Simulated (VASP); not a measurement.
# Os (Pm-3n) in VASP: further runs

Os is run at these levels: LDA; tasks: single point, relaxation of cell and atoms.

All numbers are computed with VASP 6.6.1; they aren't measurements. Logs are shortened: lines on timing, memory, paths and dates and some standing lists are left out, and cuts for length are marked.

### Step 1. The cell of the first run

It takes space group Pm-3n (No. 223, cubic). Conventional cell: a = 4.841 Å, b = 4.841 Å, c = 4.841 Å, α = 90.00°, β = 90.00°, γ = 90.00°. Os (site symmetry m-3) has 12 Os at 2.71 Å within 3.6 Å. Os (site symmetry -4m2) has 14 Os at 2.42 to 2.96 Å within 3.2 Å.

### Step 2. Single point, LDA

INCAR reads:

```
ALGO = Normal
EDIFF = 1E-6
ENCUT = 600
GGA = CA
GGA_COMPAT = F
ISIF = 2
ISMEAR = -1
LASPH = T
LCHARG = F
LREAL = F
LWAVE = F
NBANDS = 42
NELM = 120
PREC = Accurate
SIGMA = 0.1
```

KPOINTS reads:

```
k-points
0
Gamma
  5 5 5
```

POSCAR reads:

```
Os
1.0
    4.8410418714      0.0000000000      0.0000000000
    0.0000000000      4.8410418714      0.0000000000
    0.0000000000      0.0000000000      4.8410418714
Os
8
Direct
    1.0000000000      0.0000000000      1.0000000000
    0.5000000000      0.5000000000      0.5000000000
    0.2500000000      1.0000000000      0.5000000000
    0.7500000000      0.0000000000      0.5000000000
    0.5000000000      0.2500000000      1.0000000000
    0.5000000000      0.7500000000      0.0000000000
    0.0000000000      0.5000000000      0.2500000000
    1.0000000000      0.5000000000      0.7500000000
```

Potentials or basis: VASP PAW LDA potentials, release 64 (Os).

On the command line:

```
> cat potpaw_LDA.64/Os/POTCAR > POTCAR
> mpirun -np 1 vasp_std > vasp.out
```

OUTCAR:

```text
EDIFF = 1E-6
   ENCUT = 600
   GGA = CA
   ISIF = 2
   ISMEAR = -1
   LASPH = T
   LREAL = F
   NELM = 120
   PREC = Accurate

 ion  position               nearest neighbor table
   1  0.000  0.000  0.000-   3 2.71   4 2.71   5 2.71   6 2.71   7 2.71   8 2.71   3 2.71   4 2.71
                             7 2.71   8 2.71   5 2.71   6 2.71
   2  0.500  0.500  0.500-   3 2.71   4 2.71   5 2.71   6 2.71   7 2.71   8 2.71   5 2.71   6 2.71
                             3 2.71   4 2.71   7 2.71   8 2.71
   3  0.250  0.000  0.500-   4 2.42   4 2.42   1 2.71   1 2.71   2 2.71   2 2.71   8 2.96   5 2.96
                             5 2.96   6 2.96   6 2.96   7 2.96   8 2.96   7 2.96
   4  0.750  0.000  0.500-   3 2.42   3 2.42   1 2.71   1 2.71   2 2.71   2 2.71   8 2.96   5 2.96
                             5 2.96   6 2.96   6 2.96   7 2.96   8 2.96   7 2.96
   5  0.500  0.250  0.000-   6 2.42   6 2.42   1 2.71   2 2.71   2 2.71   1 2.71   8 2.96   4 2.96
                             3 2.96   4 2.96   3 2.96   7 2.96   7 2.96   8 2.96
   6  0.500  0.750  0.000-   5 2.42   5 2.42   1 2.71   2 2.71   2 2.71   1 2.71   8 2.96   4 2.96
                             3 2.96   4 2.96   3 2.96   7 2.96   7 2.96   8 2.96
   7  0.000  0.500  0.250-   8 2.42   8 2.42   1 2.71   2 2.71   1 2.71   2 2.71   3 2.96   4 2.96
                             5 2.96   3 2.96   4 2.96   6 2.96   5 2.96   6 2.96
   8  0.000  0.500  0.750-   7 2.42   7 2.42   1 2.71   2 2.71   1 2.71   2 2.71   3 2.96   4 2.96
                             5 2.96   3 2.96   4 2.96   6 2.96   5 2.96   6 2.96

  LATTYP: Found a simple cubic cell.
 ALAT       =     4.8410418714

  Lattice vectors:

 A1 = (   4.8410418714,   0.0000000000,   0.0000000000)
 A2 = (   0.0000000000,   4.8410418714,   0.0000000000)
 A3 = (   0.0000000000,   0.0000000000,   4.8410418714)

Analysis of symmetry for initial positions (statically):
=====================================================================
 Subroutine PRICEL returns:
 Original cell was already a primitive cell.

 Routine SETGRP: Setting up the symmetry group for a
 simple cubic supercell.

 Subroutine GETGRP returns: Found 48 space group operations
 (whereof 24 operations were pure point group operations)
 out of a pool of 48 trial point group operations.

The static configuration has the point symmetry T_h .
 The point group associated with its full space group is O_h .

Analysis of symmetry for dynamics (positions and initial velocities):
=====================================================================
 Subroutine PRICEL returns:
 Original cell was already a primitive cell.

 Routine SETGRP: Setting up the symmetry group for a
 simple cubic supercell.

 Subroutine GETGRP returns: Found 48 space group operations
 (whereof 24 operations were pure point group operations)
[... 112 lines left out ...]
   NUPDOWN=      -1.0000    fix difference up-down
   EMIN   =  10.00;   EMAX   =-10.00  energy-range for DOS
   EFERMI =   0.00;   METHOD = LEGACY
   ISMEAR =    -1;   SIGMA  =   0.10  broadening in eV -4-tet -1-fermi 0-gaus
   EFERMI_NEDOS =   21; number of points for ismear=-14 and -15
   IALGO  =     38    algorithm
   IMIX   =      4    mixing-type and parameters
     AMIX     =   0.40;   BMIX     =  1.00
     AMIX_MAG =   1.60;   BMIX_MAG =  1.00
  volume/ion in A,a.u.               =      14.18        95.70
  Fermi-wavevector in a.u.,A,eV,Ry     =   1.352683  2.556200 24.895272  1.829751
  Thomas-Fermi vector in A             =   2.480001
   LORBIT       =      0    0 simple, 1 ext, 2 COOP (PROOUT), +10 PAW based schemes
   GGA     = CA    functional components
   LHFCALC =     F    Hartree Fock is set to
   AEXX    =    0.0000 exact exchange contribution
   IVDW    =     0    specifies the selected vdW correction
   LEPSILON=     F    determine dielectric tensor
   LRPA    =     F    only Hartree local field effects (RPA)
 non-spin polarized calculation
  energy-cutoff  :      600.00
  volume of cell :      113.45
 maximum number of plane-waves:      3811
 NGX is ok and might be reduce to    40

 number of electron      63.9999991 magnetization

 Free energy of the ion-electron system (eV)
  ---------------------------------------------------
  ext. energy  EPLUGINS =         0.00000000
  ---------------------------------------------------
  free energy    TOTEN  =       -96.17782171 eV

  energy without entropy =      -95.86429607  energy(sigma->0) =      -96.02105889

 E-fermi :   9.4170     XC(G=0): -14.0779

 val. band max:        9.3768766925   @ k =   0.4000   0.4000   0.0000
 cond. band min:       9.5188199151   @ k =   0.4000   0.2000   0.2000
 fundamental gap:      0.1419432226
 Fermi energy:         9.4169720308

 k-point     1 :       0.0000    0.0000    0.0000
  band No.  band energies     occupation
      1      -1.5659      2.00000
      2       1.4615      2.00000
      3       1.4615      2.00000
      4       2.7838      2.00000
      5       2.9387      2.00000
      6       2.9387      2.00000
[... 439 lines left out ...]
     41      10.9759      0.00000
     42      11.2055      0.00000

------------------------ aborting loop because EDIFF is reached ----------------------------------------

  FORCE on cell =-STRESS in cart. coord.  units (eV):
  Direction    XX          YY          ZZ          XY          YZ          ZX
  --------------------------------------------------------------------------------------
  -------------------------------------------------------------------------------------
  Total        0.7378642      0.7378642      0.7378642      0.0000000     -0.0000000     -0.0000000
  in kB       10.4200674     10.4200674     10.4200674      0.0000000     -0.0000000     -0.0000000
  external PRESSURE =      10.4200674 kB  Pullay stress =       0.0000000 kB

 VOLUME and BASIS-vectors are now :
 -----------------------------------------------------------------------------
  energy-cutoff  :      600.00
  volume of cell :      113.45
      direct lattice vectors                 reciprocal lattice vectors
     4.841041871  0.000000000  0.000000000     0.206567104  0.000000000  0.000000000
     0.000000000  4.841041871  0.000000000     0.000000000  0.206567104  0.000000000
     0.000000000  0.000000000  4.841041871     0.000000000  0.000000000  0.206567104

 POSITION                                       TOTAL-FORCE (eV/Angst)
 -----------------------------------------------------------------------------------
      0.00000      0.00000      0.00000         0.000000     -0.000000     -0.000000
      2.42052      2.42052      2.42052         0.000000     -0.000000     -0.000000
      1.21026      0.00000      2.42052        -0.000000      0.000000     -0.000000
      3.63078      0.00000      2.42052         0.000000     -0.000000      0.000000
      2.42052      1.21026      0.00000         0.000000      0.000000      0.000000
      2.42052      3.63078      0.00000        -0.000000     -0.000000      0.000000
      0.00000      2.42052      1.21026        -0.000000      0.000000      0.000000
      0.00000      2.42052      3.63078         0.000000     -0.000000     -0.000000
 -----------------------------------------------------------------------------------
    total drift:                               -0.000000     -0.000000     -0.000000

  FREE ENERGIE OF THE ION-ELECTRON SYSTEM (eV)
  ---------------------------------------------------
  free  energy   TOTEN  =       -96.1778217105 eV

  energy  without entropy=      -95.8642960743  energy(sigma->0) =      -96.02105889
```

Run time: 64 s. Hardware: 1 thread of Intel Xeon (Emerald Rapids), shared host; peak memory 0.21 GiB.

What came out:

| Property | Result |
| --- | --- |
| Free energy | -96.1778 eV |
| Pressure | 1.0 GPa |
| Band gap on the k mesh | zero (bands 32 and 33 overlap by 0.59 eV) |

Levels at points of the mesh, in eV from the Fermi level:
```
           k point  band 30  band 31  band 32  band 33  band 34  band 35
(0.00, 0.00, 0.00)    -0.73    -0.73    -0.44    -0.44     0.53     0.53
```

Caveat: spin-orbit coupling is left out, which moves the levels of the heavy elements.

### Step 3. Relaxation of cell and atoms, LDA

This run uses another cell than the first one, of 13.99 Å³/atom.

INCAR reads:

```
PREC = Accurate
ENCUT = 600
EDIFF = 1E-7
ISMEAR = -1
SIGMA = 0.1
LREAL = False
LASPH = True
NELM = 120
ALGO = Normal
ISIF = 3
LWAVE = False
LCHARG = False
IBRION = 2
NSW = 80
EDIFFG = -0.01
GGA_COMPAT = False
NELMIN = 4
```

KPOINTS reads:

```
regular mesh
0
Gamma
  5 5 5
```

POSCAR reads:

```
Os
1.0
    4.8192990678      0.0000000000      0.0000000000
    0.0000000000      4.8192990678      0.0000000000
    0.0000000000      0.0000000000      4.8192990678
Os
8
Direct
    0.0000000000      0.0000000000      0.0000000000
    0.5000000000      0.5000000000      0.5000000000
    0.2500000000      0.0000000000      0.5000000000
    0.7500000000      0.0000000000      0.5000000000
    0.5000000000      0.2500000000      0.0000000000
    0.5000000000      0.7500000000      0.0000000000
    0.0000000000      0.5000000000      0.2500000000
    0.0000000000      0.5000000000      0.7500000000
```

Potentials or basis: VASP PAW LDA potentials, release 64 (Os).

On the command line:

```
> cat potpaw_LDA.64/Os/POTCAR > POTCAR
> mpirun -np 1 vasp_std > vasp.out
```

Wall time 3 min (1 thread of Intel Xeon (Emerald Rapids), shared host); peak memory 0.22 GiB.

It converged, with:

- Free energy: -96.1780 eV
- Relaxed volume: 14.22 Å³/atom
- Relaxed cell: a = 4.845 Å, b = 4.845 Å, c = 4.845 Å, α = 90.00°, β = 90.00°, γ = 90.00°
- Space group after relaxing (to 0.1 Å): Pm-3n (No. 223)
- Energy gained by relaxing: 4.7 meV/atom
- Ionic steps: 4
- Pressure after relaxing: 0.0 GPa
- Band gap on the k mesh: zero (bands 32 and 33 overlap by 0.59 eV)

Step by step:
```tsv
step	energy change (eV)	largest force (eV/Å)	pressure (GPa)	volume (Å³)
1	0.0000	0.0000	6.81	111.93
2	0.6078	0.0000	-23.87	121.84
3	-0.0377	0.0000	-0.22	113.80
4	-0.0378	0.0000	-0.01	113.74
```

Final structure:
```xyz
8
Lattice="4.8451 0.0000 0.0000 0.0000 4.8451 0.0000 0.0000 0.0000 4.8451" Properties=species:S:1:pos:R:3 pbc="T T T"
Os    0.0000    0.0000    0.0000
Os    2.4225    2.4225    2.4225
Os    1.2113    0.0000    2.4225
Os    3.6338    0.0000    2.4225
Os    2.4225    1.2113    0.0000
Os    2.4225    3.6338    0.0000
Os    0.0000    2.4225    1.2113
Os    0.0000    2.4225    3.6338
```

Levels at points of the mesh, in eV from the Fermi level:
```tsv
k point	band 28	band 29	band 30	band 31	band 32	band 33	band 34	band 35	band 36	band 37
(0.00, 0.00, 0.00)	-0.85	-0.72	-0.72	-0.72	-0.44	-0.44	0.52	0.52	1.42	1.42
```

Caveat: spin-orbit coupling is left out, which moves the levels of the heavy elements.

The gap in the log of VASP goes by the Fermi energy; the results here count the filled bands.